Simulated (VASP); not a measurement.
# Mg (R-3m) in VASP: a series of runs

Runs on Mg. Level: PBE. Tasks: single point.

Program: VASP 6.6.1. These are calculated values, not measurements. Logs are shortened: lines on timing, memory, paths and dates and some standing lists are left out, and cuts for length are marked.

## Step 1: The cell of the first run

Symmetry: R-3m, No. 166, trigonal system. Conventional cell: a = 3.185 Å, b = 3.185 Å, c = 23.100 Å, α = 90.00°, β = 90.00°, γ = 120.00°. Mg (site symmetry 3m) has 12 Mg at 3.15 to 3.19 Å within 4.1 Å. Within 4.2 Å of Mg (site symmetry -3m) lie 12 Mg at 3.16 to 3.19 Å.

## Step 2: Single point, PBE

INCAR reads:

```
PREC = Accurate
ENCUT = 520
EDIFF = 1E-6
ISMEAR = -1
SIGMA = 0.05
LREAL = F
LASPH = T
NELM = 100
ALGO = Fast
ISIF = 2
LWAVE = F
LCHARG = T
GGA = PE
LELF = T
LVHAR = T
NBANDS = 10
```

KPOINTS reads:

```
regular mesh
0
Gamma
  10 10 10
```

POSCAR reads:

```
Mg
1.0
    1.5926943142      0.9195424911      7.6998773267
   -1.5926943142      0.9195424911      7.6998773267
    0.0000000000     -1.8390849821      7.6998773267
Mg
3
Direct
    0.7780644100      0.7780644100      0.7780644100
    0.2219355900      0.2219355900      0.2219355900
    0.0000000000      0.0000000000      0.0000000000
```

Potentials or basis: VASP PAW PBE potentials, release 64 (Mg).

Launch:

```bash
$ cat potpaw_PBE.64/Mg/POTCAR > POTCAR
$ mpirun -np 1 vasp_std > vasp.out
```

OUTCAR:

```text
PREC = Accurate
   ENCUT = 520
   EDIFF = 1E-6
   ISMEAR = -1
   LREAL = F
   LASPH = T
   NELM = 100
   ISIF = 2
   GGA = PE

 ion  position               nearest neighbor table
   1  0.778  0.778  0.778-   2 3.15   2 3.15   2 3.15   3 3.16   3 3.16   3 3.16
   2  0.222  0.222  0.222-   1 3.15   1 3.15   1 3.15   3 3.16   3 3.16   3 3.16
   3  0.000  0.000  0.000-   1 3.16   1 3.16   2 3.16   2 3.16   1 3.16   2 3.16

  LATTYP: Found a trigonal (rhomboedric) cell.
 ALAT       =     7.9164603465
 COS(alpha) =     0.9190470325

  Lattice vectors:

 A1 = (   1.5926943142,   0.9195424911,   7.6998773267)
 A2 = (  -1.5926943142,   0.9195424911,   7.6998773267)
 A3 = (   0.0000000000,  -1.8390849821,   7.6998773267)

Analysis of symmetry for initial positions (statically):
=====================================================================
 Subroutine PRICEL returns:
 Original cell was already a primitive cell.

 Routine SETGRP: Setting up the symmetry group for a
 trigonal (rhombohedral) supercell.

 Subroutine GETGRP returns: Found 12 space group operations
 (whereof 12 operations were pure point group operations)
 out of a pool of 12 trial point group operations.

The static configuration has the point symmetry D_3d.

Analysis of symmetry for dynamics (positions and initial velocities):
=====================================================================
 Subroutine PRICEL returns:
 Original cell was already a primitive cell.

 Routine SETGRP: Setting up the symmetry group for a
 trigonal (rhombohedral) supercell.

 Subroutine GETGRP returns: Found 12 space group operations
 (whereof 12 operations were pure point group operations)
 out of a pool of 12 trial point group operations.

The dynamic configuration has the point symmetry D_3d.

 Subroutine INISYM returns: Found 12 space group operations
 (whereof 12 operations are pure point group operations),
 and found     1 'primitive' translations

----------------------------------------------------------------------------------------

                                     Primitive cell

  volume of cell :      67.6611

  direct lattice vectors                    reciprocal lattice vectors
     1.592694314  0.919542491  7.699877327     0.313933437  0.181249554  0.043290733
    -1.592694314  0.919542491  7.699877327    -0.313933437  0.181249554  0.043290733
     0.000000000 -1.839084982  7.699877327     0.000000000 -0.362499109  0.043290733

  length of vectors
     7.916460346  7.916460346  7.916460346     0.365074912  0.365074912  0.365074912

  position of ions in fractional coordinates (direct lattice)
     0.778064410  0.778064410  0.778064410
     0.221935590  0.221935590  0.221935590
     0.000000000  0.000000000  0.000000000

  ion indices of the primitive-cell ions
   primitive index   ion index
                 1           1
                 2           2
                 3           3

----------------------------------------------------------------------------------------

 KPOINTS: regular mesh

Automatic generation of k-mesh.
 Grid dimensions read from file:
 generate k-points for:   10   10   10

 Generating k-lattice:

  Cartesian coordinates                     Fractional coordinates (reciprocal lattice)
     0.031393344  0.018124955  0.004329073     0.100000000  0.000000000 -0.000000000
    -0.031393344  0.018124955  0.004329073     0.000000000  0.100000000 -0.000000000
     0.000000000 -0.036249911  0.004329073    -0.000000000 -0.000000000  0.100000000

  Length of vectors
     0.036507491  0.036507491  0.036507491

  Shift w.r.t. Gamma in fractional coordinates (k-lattice)
     0.000000000  0.000000000  0.000000000

 Subroutine IBZKPT returns following result:
 ===========================================

 Found    116 irreducible k-points:

 Following reciprocal coordinates:
            Coordinates               Weight
  0.000000  0.000000  0.000000      1.000000
  0.100000  0.000000 -0.000000      6.000000
  0.200000  0.000000 -0.000000      6.000000
  0.300000 -0.000000 -0.000000      6.000000
  0.400000  0.000000 -0.000000      6.000000
  0.500000  0.000000 -0.000000      3.000000
[... 16 lines left out ...]
  0.300000  0.300000 -0.000000      6.000000
  0.400000  0.300000 -0.000000     12.000000
 [... further k-points ...]
   k-points           NKPTS =    116   k-points in BZ     NKDIM =    116   number of bands    NBANDS=     10
   number of dos      NEDOS =    301   number of ions     NIONS =      3
   total plane-waves  NPLWV = 216000
   dimension x,y,z NGX =    60 NGY =   60 NGZ =   60
   dimension x,y,z NGXF=   120 NGYF=  120 NGZF=  120
   ions per type =               3
   NGX,Y,Z   is equivalent  to a cutoff of  12.60, 12.60, 12.60 a.u.
   NGXF,Y,Z  is equivalent  to a cutoff of  25.20, 25.20, 25.20 a.u.
 SYSTEM =  unknown system
   PREC   = accura    normal or accurate (medium, high low for compatibility)
   ISTART =      0    job   : 0-new  1-cont  2-samecut
   ICHARG =      2    charge: 1-file 2-atom 10-const
   ISPIN  =      1    spin polarized calculation?
   LNONCOLLINEAR =      F non collinear calculations
   LSORBIT =      F    spin-orbit coupling
   LASPH  =      T    aspherical Exc in radial PAW
   ENCUT  =  520.0 eV  38.22 Ry    6.18 a.u.  14.72 14.72 14.72*2*pi/ulx,y,z
   NELM   =    100;   NELMIN=  2; NELMDL= -5     # of ELM steps
   EDIFF  = 0.1E-05   stopping-criterion for ELM
   LREAL  =      F    real-space projection
   EDIFFG = 0.1E-04   stopping-criterion for IOM
   NSW    =      0    number of steps for IOM
   IBRION =     -1    ionic relax: 0-MD 1-quasi-New 2-CG
   NFREE  =      0    steps in history (QN), initial steepest desc. (CG)
   ISIF   =      2    stress and relaxation
   ISYM   =      2    0-nonsym 1-usesym 2-fastsym
   POTIM  = 0.5000    time-step for ionic-motion
   TEBEG  =    0.0;   TEEND  =   0.0 temperature during run
   PSTRESS=    0.0 pullay stress
   NELECT =       6.0000    total number of electrons
   NUPDOWN=      -1.0000    fix difference up-down
   EMIN   =  10.00;   EMAX   =-10.00  energy-range for DOS
   EFERMI =   0.00;   METHOD = LEGACY
   ISMEAR =    -1;   SIGMA  =   0.05  broadening in eV -4-tet -1-fermi 0-gaus
   EFERMI_NEDOS =   21; number of points for ismear=-14 and -15
   IALGO  =     68    algorithm
   IMIX   =      4    mixing-type and parameters
     AMIX     =   0.40;   BMIX     =  1.00
     AMIX_MAG =   1.60;   BMIX_MAG =  1.00
  volume/ion in A,a.u.               =      22.55       152.20
  Fermi-wavevector in a.u.,A,eV,Ry     =   0.730038  1.379572  7.251300  0.532956
  Thomas-Fermi vector in A             =   1.821909
   LORBIT       =      0    0 simple, 1 ext, 2 COOP (PROOUT), +10 PAW based schemes
   GGA     = PE    functional components
   LHFCALC =     F    Hartree Fock is set to
   AEXX    =    0.0000 exact exchange contribution
   IVDW    =     0    specifies the selected vdW correction
   LEPSILON=     F    determine dielectric tensor
   LRPA    =     F    only Hartree local field effects (RPA)
 non-spin polarized calculation
 RMM-DIIS sequential band-by-band and
  energy-cutoff  :      520.00
  volume of cell :       67.66
 maximum number of plane-waves:      1840
   NGX = 29   NGY = 29   NGZ = 29

 number of electron       6.0000000 magnetization

 Free energy of the ion-electron system (eV)
  ---------------------------------------------------
  ext. energy  EPLUGINS =         0.00000000
  ---------------------------------------------------
  free energy    TOTEN  =        -4.50280815 eV

  energy without entropy =       -4.48988321  energy(sigma->0) =       -4.49634568

 E-fermi :   2.7707     XC(G=0):  -8.5460

 val. band max:        2.7607547719   @ k =  -0.3000   0.4000   0.1000
 cond. band min:       2.7741857321   @ k =  -0.2000   0.5000   0.1000
 fundamental gap:      0.0134309601
 Fermi energy:         2.7707481140

 k-point     1 :       0.0000    0.0000    0.0000
  band No.  band energies     occupation
      1      -4.2821      2.00000
      2      -1.7791      2.00000
      3      -1.7598      2.00000
      4       5.4690      0.00000
      5       5.4747      0.00000
      6      13.8918      0.00000
      7      13.8922      0.00000
      8      14.0383      0.00000
      9      14.0408      0.00000
     10      14.2771      0.00000

 k-point     2 :       0.1000    0.0000   -0.0000
  band No.  band energies     occupation
      1      -4.0811      2.00000
      2      -1.7391      2.00000
      3      -1.4090      2.00000
      4       5.3349      0.00000
      5       5.9550      0.00000
      6      11.1084      0.00000
      7      11.9419      0.00000
      8      12.5438      0.00000
      9      13.1067      0.00000
     10      13.2686      0.00000

 k-point     3 :       0.2000    0.0000   -0.0000
  band No.  band energies     occupation
      1      -3.4807      2.00000
      2      -1.3180      2.00000
      3      -0.6631      2.00000
      4       5.5147      0.00000
      5       6.7334      0.00000
      6       8.1489      0.00000
      7       9.1477      0.00000
      8      11.1295      0.00000
      9      11.4438      0.00000
     10      11.8768      0.00000

 k-point     4 :       0.3000   -0.0000   -0.0000
  band No.  band energies     occupation
      1      -2.4886      2.00000
      2      -0.5129      2.00000
      3       0.4563      2.00000
      4       5.0216      0.00000
      5       6.1625      0.00000
      6       6.6983      0.00000
      7       8.0527      0.00000
      8       8.5231      0.00000
      9      10.6775      0.00000
     10      10.9671      0.00000
[... 222 lines left out ...]
 k-point    22 :      -0.2000    0.2000    0.0000
  band No.  band energies     occupation
      1      -1.9314      2.00000
      2       0.5038      2.00000
      3       0.5214      2.00000
      4       5.7384      0.00000
      5       5.7515      0.00000
      6       6.3155      0.00000
      7       6.6523      0.00000
      8       7.9550      0.00000
      9       8.4328      0.00000
     10       9.6585      0.00000

 k-point    23 :       0.3000    0.3000   -0.0000
  band No.  band energies     occupation
      1      -2.4136      2.00000
      2      -0.9284      2.00000
      3       1.0043      2.00000
      4       5.0240      0.00000
      5       5.6627      0.00000
      6       5.9880      0.00000
      7       9.1223      0.00000
      8       9.8643      0.00000
      9      10.0587      0.00000
     10      10.3185      0.00000

 k-point    24 :       0.4000    0.3000   -0.0000
  band No.  band energies     occupation
      1      -1.6034      2.00000
      2      -0.2953      2.00000
      3       1.9175      2.00000
      4       4.3575      0.00000
      5       4.6815      0.00000
      6       5.8575      0.00000
      7       7.6570      0.00000
      8       8.7336      0.00000
      9       9.4363      0.00000
     10       9.8676      0.00000

 [... further k-points ...]

------------------------ aborting loop because EDIFF is reached ----------------------------------------

  FORCE on cell =-STRESS in cart. coord.  units (eV):
  Direction    XX          YY          ZZ          XY          YZ          ZX
  --------------------------------------------------------------------------------------
  -------------------------------------------------------------------------------------
  Total        0.0760078      0.0760078      0.6775708      0.0000000      0.0000000      0.0000000
  in kB        1.7998227      1.7998227     16.0444917      0.0000000      0.0000000      0.0000000
  external PRESSURE =       6.5480457 kB  Pullay stress =       0.0000000 kB

 VOLUME and BASIS-vectors are now :
 -----------------------------------------------------------------------------
  energy-cutoff  :      520.00
  volume of cell :       67.66
      direct lattice vectors                 reciprocal lattice vectors
     1.592694314  0.919542491  7.699877327     0.313933437  0.181249554  0.043290733
    -1.592694314  0.919542491  7.699877327    -0.313933437  0.181249554  0.043290733
     0.000000000 -1.839084982  7.699877327     0.000000000 -0.362499109  0.043290733

 POSITION                                       TOTAL-FORCE (eV/Angst)
 -----------------------------------------------------------------------------------
      0.00000      0.00000     17.97300         0.000000     -0.000000     -0.017723
      0.00000      0.00000      5.12663         0.000000      0.000000      0.017723
      0.00000      0.00000      0.00000         0.000000     -0.000000      0.000000
 -----------------------------------------------------------------------------------
    total drift:                                0.000000      0.000000     -0.000000

  FREE ENERGIE OF THE ION-ELECTRON SYSTEM (eV)
  ---------------------------------------------------
  free  energy   TOTEN  =        -4.5028081474 eV

  energy  without entropy=       -4.4898832149  energy(sigma->0) =       -4.49634568
```

Run time: 4.3 min. Hardware: 1 thread of Intel Xeon 8259CL, shared host; peak memory 0.49 GiB.

Results:

```
Free energy            : -4.5028 eV
Pressure               : 0.7 GPa
Largest force          : 0.018 eV/Å
Band gap on the k mesh : zero (bands 3 and 4 overlap by 1.73 eV)
```

Forces on the atoms (eV/Å):
```
Mg   0.000  0.000 -0.018
Mg   0.000  0.000  0.018
Mg   0.000  0.000  0.000
```

## Step 3: Single point, PBE

This run uses another cell than the first one, of 23.00 Å³/atom.

INCAR reads:

```
PREC     = Accurate       # precision mode
ENCUT    = 520            # plane-wave cutoff, eV
EDIFF    = 1E-7           # SCF threshold, eV
ISMEAR   = -1             # smearing method
SIGMA    = 0.05           # smearing width, eV
LREAL    = False          # projectors in reciprocal space
LASPH    = True           # aspherical terms in the spheres
NELM     = 100            # most SCF steps
ALGO     = Normal         # electronic algorithm
ISIF     = 2              # what is computed and relaxed
LWAVE    = False          # write WAVECAR
LCHARG   = False          # write CHGCAR
GGA      = PE             # functional
NBANDS   = 10             # bands
```

KPOINTS is that of step 2.

POSCAR reads:

```
Mg
1.0
    1.6032422661      0.9256323539      7.7508713779
   -1.6032422661      0.9256323539      7.7508713779
    0.0000000000     -1.8512647078      7.7508713779
Mg
3
Direct
    0.7780644100      0.7780644100      0.7780644100
    0.2219355900      0.2219355900      0.2219355900
    0.0000000000      0.0000000000      0.0000000000
```

Potentials or basis: VASP PAW PBE potentials, release 64 (Mg).

Launch:

```bash
$ cat potpaw_PBE.64/Mg/POTCAR > POTCAR
$ mpirun -np 1 vasp_std > vasp.out
```

OUTCAR:

```text
PREC = Accurate
   ENCUT = 520
   EDIFF = 1E-7
   ISMEAR = -1
   LREAL = False
   LASPH = True
   NELM = 100
   ISIF = 2
   GGA = PE

 ion  position               nearest neighbor table
   1  0.778  0.778  0.778-   2 3.17   2 3.17   2 3.17   3 3.18   3 3.18   3 3.18
   2  0.222  0.222  0.222-   1 3.17   1 3.17   1 3.17   3 3.18   3 3.18   3 3.18
   3  0.000  0.000  0.000-   1 3.18   2 3.18   1 3.18   1 3.18   2 3.18   2 3.18

  LATTYP: Found a trigonal (rhomboedric) cell.
 ALAT       =     7.9688887641
 COS(alpha) =     0.9190470325

  Lattice vectors:

[... 501 lines left out ...]

  FORCE on cell =-STRESS in cart. coord.  units (eV):
  Direction    XX          YY          ZZ          XY          YZ          ZX
  --------------------------------------------------------------------------------------
  -------------------------------------------------------------------------------------
  Total       -0.2334196     -0.2334196      0.3595287      0.0000000     -0.0000000      0.0000000
  in kB       -5.4188661     -5.4188661      8.3465065      0.0000000     -0.0000000      0.0000000
  external PRESSURE =      -0.8304086 kB  Pullay stress =       0.0000000 kB

 VOLUME and BASIS-vectors are now :
 -----------------------------------------------------------------------------
  energy-cutoff  :      520.00
  volume of cell :       69.01
      direct lattice vectors                 reciprocal lattice vectors
     1.603242266  0.925632354  7.750871378     0.311868026  0.180057089  0.043005917
    -1.603242266  0.925632354  7.750871378    -0.311868026  0.180057089  0.043005917
     0.000000000 -1.851264708  7.750871378     0.000000000 -0.360114177  0.043005917

 POSITION                                       TOTAL-FORCE (eV/Angst)
 -----------------------------------------------------------------------------------
      0.00000      0.00000     18.09203         0.000000      0.000000     -0.016265
      0.00000      0.00000      5.16058         0.000000     -0.000000      0.016265
      0.00000      0.00000      0.00000         0.000000      0.000000      0.000000
 -----------------------------------------------------------------------------------
    total drift:                                0.000000      0.000000     -0.000000

  FREE ENERGIE OF THE ION-ELECTRON SYSTEM (eV)
  ---------------------------------------------------
  free  energy   TOTEN  =        -4.5051855135 eV

  energy  without entropy=       -4.4920824986  energy(sigma->0) =       -4.49863401
```

stdout:

```text
POSCAR found type information on POSCAR Mg
 POSCAR found :  1 types and       3 ions
 scaLAPACK will be used
 LDA part: xc-table for (Slater+PW92), standard interpolation
 POSCAR, INCAR and KPOINTS ok, starting setup
 FFT: planning ... GRIDC
 FFT: planning ... GRID_SOFT
 FFT: planning ... GRID
 WAVECAR not read
 entering main loop
```

Wall time 4.5 min (1 thread of Intel Xeon 8259CL, shared host); peak memory 0.5 GiB.

Results:

```
Free energy            : -4.5052 eV
Pressure               : -0.1 GPa
Largest force          : 0.016 eV/Å
Band gap on the k mesh : zero (bands 3 and 4 overlap by 1.73 eV)
```

Forces on the atoms (eV/Å):
```
Mg   0.000  0.000 -0.016
Mg   0.000  0.000  0.016
Mg   0.000  0.000  0.000
```
